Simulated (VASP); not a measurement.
# LiCl (Cmcm) in VASP: relaxation of cell and atoms with PBE

Aim: the relaxation of cell and atoms of LiCl with PBE.

Everything below comes from runs of VASP 6.6.1. Logs are shortened: lines on timing, memory, paths and dates and some standing lists are left out, and cuts for length are marked.

## Step 1: The cell of the first run

The structure is orthorhombic, space group Cmcm (No. 63). Conventional cell: a = 3.918 Å, b = 6.934 Å, c = 8.371 Å, α = 90.00°, β = 90.00°, γ = 90.00°. Within 3.0 Å of Li (site symmetry m2m) lie 3 Cl at 2.29 Å. Cl (site symmetry m2m) has 3 Li at 2.29 Å within 3.0 Å.

## Step 2: Relaxation of cell and atoms, PBE

INCAR

```
PREC = Accurate ; ENCUT = 750
EDIFF = 1E-7 ; ISMEAR = 0
SIGMA = 0.02 ; LREAL = F
LASPH = T ; NELM = 120
ALGO = Normal ; ISIF = 3
LWAVE = F ; LCHARG = F
GGA = PE ; IBRION = 2
NSW = 100 ; EDIFFG = -0.01
GGA_COMPAT = F ; NELMIN = 4
```

KPOINTS

```
regular mesh
0
Gamma
  12 12 6
```

POSCAR

```
LiCl
1.0
    1.9588787102     -3.4671523080      0.0000000000
    1.9588787102      3.4671523080      0.0000000000
    0.0000000000      0.0000000000      8.3709347763
Li Cl
2 2
Direct
    0.4234860851      0.5765139149      0.2500000000
    0.5765139149      0.4234860851      0.7500000000
    0.9060830418      0.0939169582      0.7500000000
    0.0939169582      0.9060830418      0.2500000000
```

Potentials or basis: VASP PAW PBE potentials, release 64 (Li_sv, Cl).

Command:

```
> cat potpaw_PBE.64/Li_sv/POTCAR potpaw_PBE.64/Cl/POTCAR > POTCAR
> mpirun -np 1 vasp_std > vasp.out
```

OUTCAR:

```text
PREC = Accurate
   ENCUT = 750
   EDIFF = 1E-7
   ISMEAR = 0
   LREAL = F
   LASPH = T
   NELM = 120
   ISIF = 3
   GGA = PE
   IBRION = 2
   NSW = 100
   EDIFFG = -0.01
   NELMIN = 4

 ion  position               nearest neighbor table
   1  0.423  0.577  0.250-   4 2.29   4 2.29   4 2.29
   2  0.577  0.423  0.750-   3 2.29   3 2.29   3 2.29
   3  0.906  0.094  0.750-   2 2.29   2 2.29   2 2.29
   4  0.094  0.906  0.250-   1 2.29   1 2.29   1 2.29

  LATTYP: Found a base centered orthorhombic cell.
 ALAT       =     3.9177574204
 B/A-ratio  =     1.7699678341
 C/A-ratio  =     2.1366649024

  Lattice vectors:

 A1 = (   1.9588787102,  -3.4671523080,   0.0000000000)
 A2 = (   1.9588787102,   3.4671523080,   0.0000000000)
 A3 = (   0.0000000000,   0.0000000000,   8.3709347763)

Analysis of symmetry for initial positions (statically):
=====================================================================
 Subroutine PRICEL returns:
 Original cell was already a primitive cell.

 Routine SETGRP: Setting up the symmetry group for a
 base centered orthorhombic supercell.

 Subroutine GETGRP returns: Found  8 space group operations
 (whereof  4 operations were pure point group operations)
 out of a pool of  8 trial point group operations.

The static configuration has the point symmetry C_2h.
 The point group associated with its full space group is D_2h.

Analysis of symmetry for dynamics (positions and initial velocities):
=====================================================================
 Subroutine PRICEL returns:
 Original cell was already a primitive cell.

 Routine SETGRP: Setting up the symmetry group for a
 base centered orthorhombic supercell.

 Subroutine GETGRP returns: Found  8 space group operations
 (whereof  4 operations were pure point group operations)
 out of a pool of  8 trial point group operations.

The dynamic configuration has the point symmetry C_2h.
 The point group associated with its full space group is D_2h.

 Subroutine INISYM returns: Found  8 space group operations
 (whereof  4 operations are pure point group operations),
 and found     1 'primitive' translations

----------------------------------------------------------------------------------------

                                     Primitive cell

  volume of cell :     113.7063

  direct lattice vectors                    reciprocal lattice vectors
     1.958878710 -3.467152308  0.000000000     0.255248065 -0.144210567  0.000000000
     1.958878710  3.467152308  0.000000000     0.255248065  0.144210567  0.000000000
     0.000000000  0.000000000  8.370934776     0.000000000  0.000000000  0.119460971

  length of vectors
     3.982254503  3.982254503  8.370934776     0.293169341  0.293169341  0.119460971

  position of ions in fractional coordinates (direct lattice)
     0.423486085  0.576513915  0.250000000
     0.576513915  0.423486085  0.750000000
     0.906083042  0.093916958  0.750000000
     0.093916958  0.906083042  0.250000000

  ion indices of the primitive-cell ions
   primitive index   ion index
                 1           1
                 2           2
                 3           3
                 4           4

----------------------------------------------------------------------------------------

 KPOINTS: regular mesh

Automatic generation of k-mesh.
 Grid dimensions read from file:
 generate k-points for:   12   12    6

 Generating k-lattice:

  Cartesian coordinates                     Fractional coordinates (reciprocal lattice)
     0.021270672 -0.012017547  0.000000000     0.083333333  0.000000000  0.000000000
     0.021270672  0.012017547  0.000000000     0.000000000  0.083333333  0.000000000
     0.000000000  0.000000000  0.019910162     0.000000000  0.000000000  0.166666667

  Length of vectors
     0.024430778  0.024430778  0.019910162

  Shift w.r.t. Gamma in fractional coordinates (k-lattice)
     0.000000000  0.000000000  0.000000000

 Subroutine IBZKPT returns following result:
 ===========================================

 Found    172 irreducible k-points:

 Following reciprocal coordinates:
            Coordinates               Weight
  0.000000  0.000000  0.000000      1.000000
  0.083333 -0.000000  0.000000      4.000000
  0.166667 -0.000000  0.000000      4.000000
  0.250000  0.000000  0.000000      4.000000
  0.333333  0.000000  0.000000      4.000000
  0.416667 -0.000000  0.000000      4.000000
[... 16 lines left out ...]
  0.500000  0.166667  0.000000      4.000000
 -0.416667  0.166667  0.000000      4.000000
 [... further k-points ...]
   k-points           NKPTS =    172   k-points in BZ     NKDIM =    172   number of bands    NBANDS=     14
   number of dos      NEDOS =    301   number of ions     NIONS =      4
   total plane-waves  NPLWV = 103680
   dimension x,y,z NGX =    36 NGY =   36 NGZ =   80
   dimension x,y,z NGXF=    72 NGYF=   72 NGZF=  160
   ions per type =               2   2
   NGX,Y,Z   is equivalent  to a cutoff of  15.03, 15.03, 15.89 a.u.
   NGXF,Y,Z  is equivalent  to a cutoff of  30.06, 30.06, 31.78 a.u.
 SYSTEM =  unknown system
   PREC   = accura    normal or accurate (medium, high low for compatibility)
   ISTART =      0    job   : 0-new  1-cont  2-samecut
   ICHARG =      2    charge: 1-file 2-atom 10-const
   ISPIN  =      1    spin polarized calculation?
   LNONCOLLINEAR =      F non collinear calculations
   LSORBIT =      F    spin-orbit coupling
   LASPH  =      T    aspherical Exc in radial PAW
   ENCUT  =  750.0 eV  55.12 Ry    7.42 a.u.   8.89  8.89 18.69*2*pi/ulx,y,z
   NELM   =    120;   NELMIN=  4; NELMDL= -5     # of ELM steps
   EDIFF  = 0.1E-06   stopping-criterion for ELM
   LREAL  =      F    real-space projection
   EDIFFG = -.1E-01   stopping-criterion for IOM
   NSW    =    100    number of steps for IOM
   IBRION =      2    ionic relax: 0-MD 1-quasi-New 2-CG
   NFREE  =      1    steps in history (QN), initial steepest desc. (CG)
   ISIF   =      3    stress and relaxation
   ISYM   =      2    0-nonsym 1-usesym 2-fastsym
   POTIM  = 0.5000    time-step for ionic-motion
   TEBEG  =    0.0;   TEEND  =   0.0 temperature during run
   PSTRESS=    0.0 pullay stress
   NELECT =      20.0000    total number of electrons
   NUPDOWN=      -1.0000    fix difference up-down
   EMIN   =  10.00;   EMAX   =-10.00  energy-range for DOS
   EFERMI =   0.00;   METHOD = LEGACY
   ISMEAR =     0;   SIGMA  =   0.02  broadening in eV -4-tet -1-fermi 0-gaus
   EFERMI_NEDOS =   21; number of points for ismear=-14 and -15
   IALGO  =     38    algorithm
   IMIX   =      4    mixing-type and parameters
     AMIX     =   0.40;   BMIX     =  1.00
     AMIX_MAG =   1.60;   BMIX_MAG =  1.00
  volume/ion in A,a.u.               =      28.43       191.83
  Fermi-wavevector in a.u.,A,eV,Ry     =   0.917255  1.733360 11.447350  0.841356
  Thomas-Fermi vector in A             =   2.042203
   LORBIT       =      0    0 simple, 1 ext, 2 COOP (PROOUT), +10 PAW based schemes
   GGA     = PE    functional components
   LHFCALC =     F    Hartree Fock is set to
   AEXX    =    0.0000 exact exchange contribution
   IVDW    =     0    specifies the selected vdW correction
   LEPSILON=     F    determine dielectric tensor
   LRPA    =     F    only Hartree local field effects (RPA)
 conjugate gradient relaxation of ions
 non-spin polarized calculation
 Gauss-broadening in eV      SIGMA  =   0.02
  energy-cutoff  :      750.00
  volume of cell :      113.71
 maximum number of plane-waves:      5344
   NGX = 17   NGY = 17   NGZ = 37

--------------------------------------- Ionic step        1  -------------------------------------------

 number of electron      19.9999997 magnetization

 Free energy of the ion-electron system (eV)
  ---------------------------------------------------
  ext. energy  EPLUGINS =         0.00000000
  ---------------------------------------------------
  free energy    TOTEN  =       -14.45765576 eV

  energy without entropy =      -14.45765576  energy(sigma->0) =      -14.45765576

------------------------ aborting loop because EDIFF is reached ----------------------------------------

  FORCE on cell =-STRESS in cart. coord.  units (eV):
  Direction    XX          YY          ZZ          XY          YZ          ZX
  --------------------------------------------------------------------------------------
  -------------------------------------------------------------------------------------
  Total       -0.0392834     -0.0059381      0.0775125      0.0000000     -0.0000000      0.0000000
  in kB       -0.5535226     -0.0836703      1.0921895      0.0000000     -0.0000000      0.0000000
  external PRESSURE =       0.1516655 kB  Pullay stress =       0.0000000 kB
[... 95 lines left out ...]
  FREE ENERGIE OF THE ION-ELECTRON SYSTEM (eV)
  ---------------------------------------------------
  free  energy   TOTEN  =       -14.4579263575 eV

  energy  without entropy=      -14.4579263575  energy(sigma->0) =      -14.45792636

[... ionic steps 4 to 12 ...]

--------------------------------------- Ionic step       13  -------------------------------------------

 number of electron      19.9999999 magnetization

------------------------ aborting loop because EDIFF is reached ----------------------------------------
[... 71 lines left out ...]
--------------------------------------- Ionic step       15  -------------------------------------------

 number of electron      19.9999997 magnetization

 Free energy of the ion-electron system (eV)
  ---------------------------------------------------
  ext. energy  EPLUGINS =         0.00000000
  ---------------------------------------------------
  free energy    TOTEN  =       -14.45952225 eV

  energy without entropy =      -14.45952225  energy(sigma->0) =      -14.45952225

 E-fermi :  -2.8194     XC(G=0):  -6.0974

 val. band max:       -3.0407789656   @ k =   0.3333   0.2500   0.0000
 cond. band min:       2.3096660281   @ k =   0.0000   0.0000   0.0000
 fundamental gap:      5.3504449937
 Fermi energy:        -2.8193740102

 k-point     1 :       0.0000    0.0000    0.0000
  band No.  band energies     occupation
      1     -46.1026      2.00000
      2     -46.1025      2.00000
      3     -15.4179      2.00000
      4     -15.3883      2.00000
      5      -3.9380      2.00000
      6      -3.3855      2.00000
      7      -3.3733      2.00000
      8      -3.3657      2.00000
      9      -3.3110      2.00000
     10      -3.2946      2.00000
     11       2.3097      0.00000
     12       4.6477      0.00000
     13       4.8043      0.00000
     14       6.9175      0.00000
[... 377 lines left out ...]
      1     -46.1017      2.00000
      2     -46.1017      2.00000
      3     -15.3133      2.00000
      4     -15.2938      2.00000
      5      -4.3107      2.00000
      6      -4.2494      2.00000
      7      -3.8028      2.00000
      8      -3.7646      2.00000
      9      -3.4685      2.00000
     10      -3.1242      2.00000
     11       4.2674      0.00000
     12       4.2842      0.00000
     13       6.1551      0.00000
     14       6.3660      0.00000

 [... further k-points ...]

------------------------ aborting loop because EDIFF is reached ----------------------------------------

  FORCE on cell =-STRESS in cart. coord.  units (eV):
  Direction    XX          YY          ZZ          XY          YZ          ZX
  --------------------------------------------------------------------------------------
  -------------------------------------------------------------------------------------
  Total       -0.0007390     -0.0396650      0.0013768      0.0000000      0.0000000      0.0000000
  in kB       -0.0098829     -0.5304219      0.0184112      0.0000000      0.0000000      0.0000000
  external PRESSURE =      -0.1739646 kB  Pullay stress =       0.0000000 kB
[... 19 lines left out ...]
  FREE ENERGIE OF THE ION-ELECTRON SYSTEM (eV)
  ---------------------------------------------------
  free  energy   TOTEN  =       -14.4595222545 eV

  energy  without entropy=      -14.4595222545  energy(sigma->0) =      -14.45952225

 reached required accuracy - stopping structural energy minimisation
```

Run time: 31 min. Hardware: 1 thread of Intel Xeon 6975P-C (Granite Rapids), shared host; peak memory 0.65 GiB.

Results:

```
Free energy                           : -14.4595 eV
Relaxed volume                        : 29.95 Å³/atom
Relaxed cell                          : a = 3.980 Å, b = 3.980 Å, c = 8.821 Å, α = 90.00°, β = 90.00°, γ = 120.96°
Space group after relaxing (to 0.1 Å) : Cmcm (No. 63)
Energy gained by relaxing             : 0.5 meV/atom
Ionic steps                           : 15
Pressure after relaxing               : 0.0 GPa
Largest force after relaxing          : 0.004 eV/Å
Band gap on the k mesh                : 5.35 eV (least direct gap 5.60 eV)
```

Forces in eV/Å, atoms in the order of the input:
```
Li   0.000  0.004  0.000
Li   0.000 -0.004  0.000
Cl   0.000  0.001  0.000
Cl   0.000 -0.001  0.000
```

Step by step:
```tsv
step	energy change (eV)	largest force (eV/Å)	pressure (GPa)	volume (Å³)
1	0.0000	0.0019	0.02	113.71
2	-0.0001	0.0030	0.03	113.75
3	-0.0003	0.0064	0.07	113.88
4	-0.0003	0.0133	0.14	114.14
5	-0.0004	0.0107	0.11	114.05
6	-0.0004	0.0103	0.11	114.14
7	-0.0006	0.0089	0.10	114.42
8	-0.0008	0.0062	0.08	114.97
9	-0.0012	0.0022	0.04	116.07
10	-0.0013	0.0130	-0.03	118.28
11	-0.0013	0.0100	-0.01	117.64
12	-0.0015	0.0126	0.00	117.86
13	-0.0016	0.0203	0.04	118.52
14	-0.0017	0.0148	0.02	118.85
15	-0.0019	0.0039	-0.02	119.81
```

Final structure:
```cif
data_structure
_symmetry_space_group_name_H-M 'P 1'
_symmetry_Int_Tables_number 1
_cell_length_a 3.9798
_cell_length_b 3.9798
_cell_length_c 8.8207
_cell_angle_alpha 90.000
_cell_angle_beta 90.000
_cell_angle_gamma 120.957
_cell_volume 119.81
loop_
_atom_site_label
_atom_site_type_symbol
_atom_site_fract_x
_atom_site_fract_y
_atom_site_fract_z
_atom_site_occupancy
Li1 Li 0.42312 0.57688 0.25000 1
Li2 Li 0.57688 0.42312 0.75000 1
Cl1 Cl 0.90710 0.09290 0.75000 1
Cl2 Cl 0.09290 0.90710 0.25000 1
```

Levels at points of the mesh, in eV from the valence-band top:
```tsv
k point	band 6	band 7	band 8	band 9	band 10	band 11	band 12	band 13	band 14
(0.00, 0.00, 0.00)	-0.34	-0.33	-0.32	-0.27	-0.25	5.35	7.69	7.85	9.96
(0.50, 0.00, 0.00)	-1.43	-0.76	-0.75	-0.32	-0.02	6.96	7.87	8.66	9.33
(0.50, 0.50, 0.00)	-1.45	-0.68	-0.64	-0.30	-0.09	7.63	7.87	7.93	8.37
(0.00, 0.00, 0.50)	-0.63	-0.34	-0.34	-0.26	-0.26	6.17	6.17	9.29	9.29
(0.50, 0.00, 0.50)	-1.47	-0.75	-0.75	-0.17	-0.17	7.52	7.52	8.40	8.40
(0.50, 0.50, 0.50)	-1.47	-0.66	-0.66	-0.18	-0.18	7.28	7.28	8.99	8.99
```
